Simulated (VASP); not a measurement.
# CsNdBr4 (P4/mmm) in VASP: single point with PBE

Aim: the single point of CsNdBr4 with PBE.

All numbers are computed with VASP 6.6.1; they aren't measurements. Logs are shortened: lines on timing, memory, paths and dates and some standing lists are left out, and cuts for length are marked.

**1. The cell of the first run**

The structure is tetragonal, space group P4/mmm (No. 123). Conventional cell: a = 5.761 Å, b = 5.761 Å, c = 10.692 Å, α = 90.00°, β = 90.00°, γ = 90.00°. Cs (site symmetry 4/mmm) has 6 Br at 2.88 to 3.64 Å within 3.8 Å. Within 5.8 Å of Nd (site symmetry 4/mmm) lie 8 Br at 4.42 Å and 4 Nd at 5.76 Å. Within 4.7 Å of Br (site symmetry 4mm) lie 5 Br at 3.41 to 4.64 Å and 1 Cs at 3.64 Å and 4 Nd at 4.42 Å. Br (site symmetry mmm) has 2 Cs at 2.88 Å within 3.8 Å.

The cell was generated, and may not be a known phase.

**2. Single point, PBE**

File INCAR:

```
PREC = Accurate ; ENCUT = 600
EDIFF = 1E-6 ; ISMEAR = 0
SIGMA = 0.1 ; LREAL = False
LASPH = True ; NELM = 200
ALGO = Normal ; ISIF = 2
LWAVE = False ; LCHARG = False
GGA = PE ; NBANDS = 34
GGA_COMPAT = False ; LMAXMIX = 6
```

File KPOINTS:

```
regular mesh
0
Gamma
  8 8 4
```

File POSCAR:

```
CsNdBr4
1.0
    5.7609977766      0.0000000000      0.0000000000
    0.0000000000      5.7609977766      0.0000000000
    0.0000000000      0.0000000000     10.6918088342
Cs Nd Br
1 1 4
Direct
    0.0000000000      0.0000000000      0.0000000000
    0.5000000000      0.5000000000      0.5000000000
    0.0000000000      0.0000000000      0.6593065419
    0.0000000000      0.0000000000      0.3406934581
    0.5000000000      0.0000000000      0.0000000000
    0.0000000000      0.5000000000      0.0000000000
```

Potentials or basis: VASP PAW PBE potentials, release 64 (Cs_sv, Nd, Br).

On the command line:

```bash
cat potpaw_PBE.64/Cs_sv/POTCAR potpaw_PBE.64/Nd/POTCAR potpaw_PBE.64/Br/POTCAR > POTCAR
mpirun -np 1 vasp_std > vasp.out
```

OUTCAR:

```text
PREC = Accurate
   ENCUT = 600
   EDIFF = 1E-6
   ISMEAR = 0
   LREAL = False
   LASPH = True
   NELM = 200
   ISIF = 2
   GGA = PE

 ion  position               nearest neighbor table
   1  0.000  0.000  0.000-   5 2.88   6 2.88   6 2.88   5 2.88
   2  0.500  0.500  0.500-
   3  0.000  0.000  0.659-
   4  0.000  0.000  0.341-
   5  0.500  0.000  0.000-   1 2.88   1 2.88
   6  0.000  0.500  0.000-   1 2.88   1 2.88

  LATTYP: Found a simple tetragonal cell.
 ALAT       =     5.7609977766
 C/A-ratio  =     1.8558953238

  Lattice vectors:

 A1 = (   5.7609977766,   0.0000000000,   0.0000000000)
 A2 = (   0.0000000000,   5.7609977766,   0.0000000000)
 A3 = (   0.0000000000,   0.0000000000,  10.6918088342)

Analysis of symmetry for initial positions (statically):
=====================================================================
 Subroutine PRICEL returns:
 Original cell was already a primitive cell.

 Routine SETGRP: Setting up the symmetry group for a
 simple tetragonal supercell.

 Subroutine GETGRP returns: Found 16 space group operations
 (whereof 16 operations were pure point group operations)
 out of a pool of 16 trial point group operations.

The static configuration has the point symmetry D_4h.

Analysis of symmetry for dynamics (positions and initial velocities):
=====================================================================
 Subroutine PRICEL returns:
 Original cell was already a primitive cell.

 Routine SETGRP: Setting up the symmetry group for a
 simple tetragonal supercell.

 Subroutine GETGRP returns: Found 16 space group operations
 (whereof 16 operations were pure point group operations)
 out of a pool of 16 trial point group operations.

The dynamic configuration has the point symmetry D_4h.

 Subroutine INISYM returns: Found 16 space group operations
 (whereof 16 operations are pure point group operations),
 and found     1 'primitive' translations

----------------------------------------------------------------------------------------

                                     Primitive cell

  volume of cell :     354.8515

  direct lattice vectors                    reciprocal lattice vectors
     5.760997777  0.000000000  0.000000000     0.173581043  0.000000000  0.000000000
     0.000000000  5.760997777  0.000000000     0.000000000  0.173581043  0.000000000
     0.000000000  0.000000000 10.691808834     0.000000000  0.000000000  0.093529544

  length of vectors
     5.760997777  5.760997777 10.691808834     0.173581043  0.173581043  0.093529544

  position of ions in fractional coordinates (direct lattice)
     0.000000000  0.000000000  0.000000000
     0.500000000  0.500000000  0.500000000
     0.000000000  0.000000000  0.659306542
     0.000000000  0.000000000  0.340693458
     0.500000000  0.000000000  0.000000000
     0.000000000  0.500000000  0.000000000

  ion indices of the primitive-cell ions
   primitive index   ion index
                 1           1
                 2           2
                 3           3
                 4           4
                 5           5
                 6           6

----------------------------------------------------------------------------------------

 KPOINTS: regular mesh

Automatic generation of k-mesh.
 Grid dimensions read from file:
 generate k-points for:    8    8    4

 Generating k-lattice:

  Cartesian coordinates                     Fractional coordinates (reciprocal lattice)
     0.021697630  0.000000000  0.000000000     0.125000000  0.000000000  0.000000000
     0.000000000  0.021697630  0.000000000     0.000000000  0.125000000  0.000000000
     0.000000000  0.000000000  0.023382386     0.000000000  0.000000000  0.250000000

  Length of vectors
     0.021697630  0.021697630  0.023382386

  Shift w.r.t. Gamma in fractional coordinates (k-lattice)
     0.000000000  0.000000000  0.000000000

 Subroutine IBZKPT returns following result:
 ===========================================

 Found     45 irreducible k-points:

 Following reciprocal coordinates:
            Coordinates               Weight
  0.000000  0.000000  0.000000      1.000000
  0.125000  0.000000  0.000000      4.000000
  0.250000  0.000000  0.000000      4.000000
  0.375000  0.000000  0.000000      4.000000
  0.500000  0.000000  0.000000      2.000000
  0.125000  0.125000  0.000000      4.000000
[... 16 lines left out ...]
  0.375000  0.125000  0.250000     16.000000
  0.500000  0.125000  0.250000      8.000000
 [... further k-points ...]
   k-points           NKPTS =     45   k-points in BZ     NKDIM =     45   number of bands    NBANDS=     34
   number of dos      NEDOS =    301   number of ions     NIONS =      6
   total plane-waves  NPLWV = 207360
   dimension x,y,z NGX =    48 NGY =   48 NGZ =   90
   dimension x,y,z NGXF=    96 NGYF=   96 NGZF=  180
   ions per type =               1   1   4
   NGX,Y,Z   is equivalent  to a cutoff of  13.85, 13.85, 13.99 a.u.
   NGXF,Y,Z  is equivalent  to a cutoff of  27.70, 27.70, 27.99 a.u.
 SYSTEM =  unknown system
   PREC   = accura    normal or accurate (medium, high low for compatibility)
   ISTART =      0    job   : 0-new  1-cont  2-samecut
   ICHARG =      2    charge: 1-file 2-atom 10-const
   ISPIN  =      1    spin polarized calculation?
   LNONCOLLINEAR =      F non collinear calculations
   LSORBIT =      F    spin-orbit coupling
   LASPH  =      T    aspherical Exc in radial PAW
   ENCUT  =  600.0 eV  44.10 Ry    6.64 a.u.  11.51 11.51 21.35*2*pi/ulx,y,z
   NELM   =    200;   NELMIN=  2; NELMDL= -5     # of ELM steps
   EDIFF  = 0.1E-05   stopping-criterion for ELM
   LREAL  =      F    real-space projection
   EDIFFG = 0.1E-04   stopping-criterion for IOM
   NSW    =      0    number of steps for IOM
   IBRION =     -1    ionic relax: 0-MD 1-quasi-New 2-CG
   NFREE  =      0    steps in history (QN), initial steepest desc. (CG)
   ISIF   =      2    stress and relaxation
   ISYM   =      2    0-nonsym 1-usesym 2-fastsym
   POTIM  = 0.5000    time-step for ionic-motion
   TEBEG  =    0.0;   TEEND  =   0.0 temperature during run
   PSTRESS=    0.0 pullay stress
   NELECT =      51.0000    total number of electrons
   NUPDOWN=      -1.0000    fix difference up-down
   EMIN   =  10.00;   EMAX   =-10.00  energy-range for DOS
   EFERMI =   0.00;   METHOD = LEGACY
   ISMEAR =     0;   SIGMA  =   0.10  broadening in eV -4-tet -1-fermi 0-gaus
   EFERMI_NEDOS =   21; number of points for ismear=-14 and -15
   IALGO  =     38    algorithm
   IMIX   =      4    mixing-type and parameters
     AMIX     =   0.40;   BMIX     =  1.00
     AMIX_MAG =   1.60;   BMIX_MAG =  1.00
  volume/ion in A,a.u.               =      59.14       399.11
  Fermi-wavevector in a.u.,A,eV,Ry     =   0.857530  1.620497 10.005150  0.735358
  Thomas-Fermi vector in A             =   1.974597
   LORBIT       =      0    0 simple, 1 ext, 2 COOP (PROOUT), +10 PAW based schemes
   GGA     = PE    functional components
   LHFCALC =     F    Hartree Fock is set to
   AEXX    =    0.0000 exact exchange contribution
   IVDW    =     0    specifies the selected vdW correction
   LEPSILON=     F    determine dielectric tensor
   LRPA    =     F    only Hartree local field effects (RPA)
 non-spin polarized calculation
 Gauss-broadening in eV      SIGMA  =   0.10
  energy-cutoff  :      600.00
  volume of cell :      354.85
 maximum number of plane-waves:     11890
 NGX is ok and might be reduce to    48

 number of electron      51.0000004 magnetization

 Free energy of the ion-electron system (eV)
  ---------------------------------------------------
  ext. energy  EPLUGINS =         0.00000000
  ---------------------------------------------------
  free energy    TOTEN  =       -13.50703657 eV

  energy without entropy =      -13.14688641  energy(sigma->0) =      -13.32696149

 E-fermi :  -0.8178     XC(G=0):  -6.0701

 val. band max:       -0.8181584246   @ k =   0.1250   0.1250   0.5000
 cond. band min:      -0.8083973580   @ k =   0.0000   0.0000   0.0000
 fundamental gap:      0.0097610666
 Fermi energy:        -0.8177636108

 k-point     1 :       0.0000    0.0000    0.0000
  band No.  band energies     occupation
      1     -39.5651      2.00000
      2     -21.1248      2.00000
      3     -21.0795      2.00000
      4     -21.0795      2.00000
      5     -20.8698      2.00000
      6     -14.5678      2.00000
[... 26 lines left out ...]
     33      -0.3794      0.00000
     34       0.0802      0.00000

 k-point     2 :       0.1250    0.0000    0.0000
  band No.  band energies     occupation
      1     -39.5651      2.00000
      2     -21.1248      2.00000
      3     -21.0799      2.00000
      4     -21.0794      2.00000
      5     -20.8655      2.00000
      6     -14.5670      2.00000
[... 26 lines left out ...]
     33      -0.3173      0.00000
     34       0.0838      0.00000

 k-point     3 :       0.2500    0.0000    0.0000
  band No.  band energies     occupation
      1     -39.5651      2.00000
      2     -21.1247      2.00000
      3     -21.0810      2.00000
      4     -21.0794      2.00000
      5     -20.8550      2.00000
      6     -14.5651      2.00000
[... 26 lines left out ...]
     33      -0.1629      0.00000
     34       0.1048      0.00000
[... 704 lines left out ...]
 k-point    23 :       0.3750    0.1250    0.2500
  band No.  band energies     occupation
      1     -39.5651      2.00000
      2     -21.1246      2.00000
      3     -21.0819      2.00000
      4     -21.0797      2.00000
      5     -20.8401      2.00000
      6     -14.5655      2.00000
[... 26 lines left out ...]
     33       0.0186      0.00000
     34       0.0877      0.00000

 k-point    24 :       0.5000    0.1250    0.2500
  band No.  band energies     occupation
      1     -39.5651      2.00000
      2     -21.1245      2.00000
      3     -21.0824      2.00000
      4     -21.0797      2.00000
      5     -20.8357      2.00000
      6     -14.5648      2.00000
[... 26 lines left out ...]
     33       0.0191      0.00000
     34       0.1301      0.00000

 [... further k-points ...]

------------------------ aborting loop because EDIFF is reached ----------------------------------------

  FORCE on cell =-STRESS in cart. coord.  units (eV):
  Direction    XX          YY          ZZ          XY          YZ          ZX
  --------------------------------------------------------------------------------------
  -------------------------------------------------------------------------------------
  Total        1.2501738      1.2501738     -0.1157819      0.0000000     -0.0000000      0.0000000
  in kB        5.6446156      5.6446156     -0.5227627      0.0000000     -0.0000000      0.0000000
  external PRESSURE =       3.5888228 kB  Pullay stress =       0.0000000 kB

 VOLUME and BASIS-vectors are now :
 -----------------------------------------------------------------------------
  energy-cutoff  :      600.00
  volume of cell :      354.85
      direct lattice vectors                 reciprocal lattice vectors
     5.760997777  0.000000000  0.000000000     0.173581043  0.000000000  0.000000000
     0.000000000  5.760997777  0.000000000     0.000000000  0.173581043  0.000000000
     0.000000000  0.000000000 10.691808834     0.000000000  0.000000000  0.093529544

 POSITION                                       TOTAL-FORCE (eV/Angst)
 -----------------------------------------------------------------------------------
      0.00000      0.00000      0.00000        -0.000000     -0.000000     -0.000000
      2.88050      2.88050      5.34590        -0.000000     -0.000000     -0.000000
      0.00000      0.00000      7.04918         0.000000      0.000000     -0.009476
      0.00000      0.00000      3.64263        -0.000000     -0.000000      0.009476
      2.88050      0.00000      0.00000        -0.000000     -0.000000     -0.000000
      0.00000      2.88050      0.00000        -0.000000     -0.000000     -0.000000
 -----------------------------------------------------------------------------------
    total drift:                                0.000000     -0.000000      0.000000

  FREE ENERGIE OF THE ION-ELECTRON SYSTEM (eV)
  ---------------------------------------------------
  free  energy   TOTEN  =       -13.5070365708 eV

  energy  without entropy=      -13.1468864056  energy(sigma->0) =      -13.32696149
```

It took 44 min on 1 thread of Oxide Virtual Turin-like, shared host; peak memory 0.95 GiB.

What came out:

* Free energy: -13.5070 eV
* Pressure: 0.4 GPa
* Largest force: 0.009 eV/Å
* Band gap on the k mesh: zero (an odd number of electrons rules out a gap without spin polarisation)

Forces on the atoms (eV/Å):
```
Cs   0.000  0.000  0.000
Nd   0.000  0.000  0.000
Br   0.000  0.000 -0.009
Br   0.000  0.000  0.009
Br   0.000  0.000  0.000
Br   0.000  0.000  0.000
```

Caveat: spin-orbit coupling is left out, which moves the levels of the heavy elements; an odd number of electrons without spin polarisation forces a metal; a magnetic or distorted state may lie lower; the run has no spin polarisation; semilocal functionals describe open f shells poorly, which spoils levels, moments and volumes. Spin polarisation is off, so any magnetic state and its effect on volume and gap are missing.
